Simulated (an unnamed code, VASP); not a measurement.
Two plane-wave programs on GeSb2Te4

```
CELL_PARAMETERS angstrom
8.61892 0.00000 0.00000
-2.15473 -1.24403 -13.89708
0.00000 14.92841 0.00000
ATOMIC_POSITIONS crystal
Ge 0.57216 0.28863 0.85739
Ge 0.32216 0.28863 0.60739
Ge 0.07216 0.28863 0.35739
Ge 0.82216 0.28863 0.10739
Ge 0.07216 0.28863 0.85739
Ge 0.82216 0.28863 0.60739
Ge 0.57216 0.28863 0.35739
Ge 0.32216 0.28863 0.10739
Sb 0.68010 0.72042 0.89337
Sb 0.43010 0.72042 0.64337
Sb 0.18010 0.72042 0.39337
Sb 0.93010 0.72042 0.14337
Sb 0.18010 0.72042 0.89337
Sb 0.93010 0.72042 0.64337
Sb 0.68010 0.72042 0.39337
Sb 0.43010 0.72042 0.14337
Sb 0.25151 0.00604 0.75050
Sb 0.00151 0.00604 0.50050
Sb 0.75151 0.00604 0.25050
Sb 0.50151 0.00604 0.00050
Sb 0.75151 0.00604 0.75050
Sb 0.50151 0.00604 0.50050
Sb 0.25151 0.00604 0.25050
Sb 0.00151 0.00604 0.00050
Te 0.34767 0.39069 0.78256
Te 0.09767 0.39069 0.53256
Te 0.84767 0.39069 0.28256
Te 0.59767 0.39069 0.03256
Te 0.84767 0.39069 0.78256
Te 0.59767 0.39069 0.53256
Te 0.34767 0.39069 0.28256
Te 0.09767 0.39069 0.03256
Te 0.89938 0.59751 0.96646
Te 0.64938 0.59751 0.71646
Te 0.39938 0.59751 0.46646
Te 0.14938 0.59751 0.21646
Te 0.39938 0.59751 0.96646
Te 0.14938 0.59751 0.71646
Te 0.89938 0.59751 0.46646
Te 0.64938 0.59751 0.21646
Te 0.46647 0.86589 0.82216
Te 0.21647 0.86589 0.57216
Te 0.96647 0.86589 0.32216
Te 0.71647 0.86589 0.07216
Te 0.96647 0.86589 0.82216
Te 0.71647 0.86589 0.57216
Te 0.46647 0.86589 0.32216
Te 0.21647 0.86589 0.07216
Te 0.78271 0.13084 0.92757
Te 0.53271 0.13084 0.67757
Te 0.28271 0.13084 0.42757
Te 0.03271 0.13084 0.17757
Te 0.28271 0.13084 0.92757
Te 0.03271 0.13084 0.67757
Te 0.78271 0.13084 0.42757
Te 0.53271 0.13084 0.17757
```

Alike in both runs: task single point; functional PBE; k mesh 2 × 1 × 1; occupations gaussian, width 0.05 eV; no spin polarisation.

```csv
,VASP,unnamed code
version,VASP 6.6.1,unnamed code
potentials or method,"VASP PAW PBE potentials, release 64 (Ge_d, Sb, Te)","scalar-relativistic, plane waves, PAW"
plane-wave cutoff (eV),520,420
valence electrons in the cell,384,864
```

The unnamed code gave:

* gap on the k mesh at the Fermi level (eV): 0.46
* rms of the force components (eV/Å): 0.043

Q: What did VASP give for the same quantities?

A: gap on the k mesh at the Fermi level (eV): 0.45; rms of the force components (eV/Å): 0.036.

Atom by atom the forces differ by 0.009 eV/Å (rms over components). VASP's potentials hold 384 valence electrons a cell and the unnamed code's 864, so a difference there can come from the potentials and not from the codes. The unnamed code's warnings: structure snapped to symmetry.

The k mesh is coarse, so the values compare programs but aren't converged. Spin-orbit coupling is off throughout.

How long it took:

- unnamed code: 12 s of wall time on 8 threads of an Intel Xeon 6975P-C (Granite Rapids), started by `dft run input.yaml --threads 8 --pin off --max-ram 16384MiB --backend cpu --events-out ev --progress --plain --runs-dir out`.

Each time is that of a single run on a shared host, so it is rough. A time includes anything else that the run computed. The unnamed code was a development build.
